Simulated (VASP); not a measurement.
**Li2F: single point with PBE**

Li2F, a sheet with vacuum:

```
CELL_PARAMETERS angstrom
2.93885 0.00000 0.00000
-1.46943 2.54512 0.00000
0.00000 0.00000 27.48621
ATOMIC_POSITIONS crystal
Li 0.66667 0.33333 0.24827
Li 0.33333 0.66667 0.33384
F 0.00000 0.00000 0.29106
```

The cell was generated, and may not be a known phase.

| Property | Result |
| --- | --- |
| Program | VASP 6.6.1 |
| Task | single point |
| Functional | PBE |
| Potentials or basis | VASP PAW PBE potentials, release 64 (Li_sv, F) |
| Cutoff | 520 eV |
| k mesh | 18 × 18 × 1 |
| Occupations | gaussian, width 0.1 eV |
| Spin | no spin polarisation |

```yaml
Largest_force: 0.006 eV/Å
Band_gap_on_the_k_mesh: zero (an odd number of electrons rules out a gap without spin polarisation)
```

Forces on the atoms (eV/Å):
```
Li   0.000  0.000  0.006
Li   0.000  0.000 -0.006
F    0.000  0.000  0.000
```

Levels at points of the mesh, in eV from the Fermi level:
```
           k point  band 2  band 3  band 4  band 5  band 6  band 7  band 8  band 9  band 10  band 11
(0.00, 0.00, 0.00)  -48.09  -26.85   -8.60   -7.41   -7.41   -1.59   -0.93    2.14     3.67     3.91
(0.50, 0.00, 0.00)  -48.08  -26.57   -9.43   -8.29   -7.86    1.45    2.81    4.33     4.65     7.54
```

It took 3.1 min on 1 thread of Intel(R) Xeon(R) Platinum 8375C CPU @ 2.90GHz (Ice Lake), with other jobs on the host, peak memory 0.36 GiB.
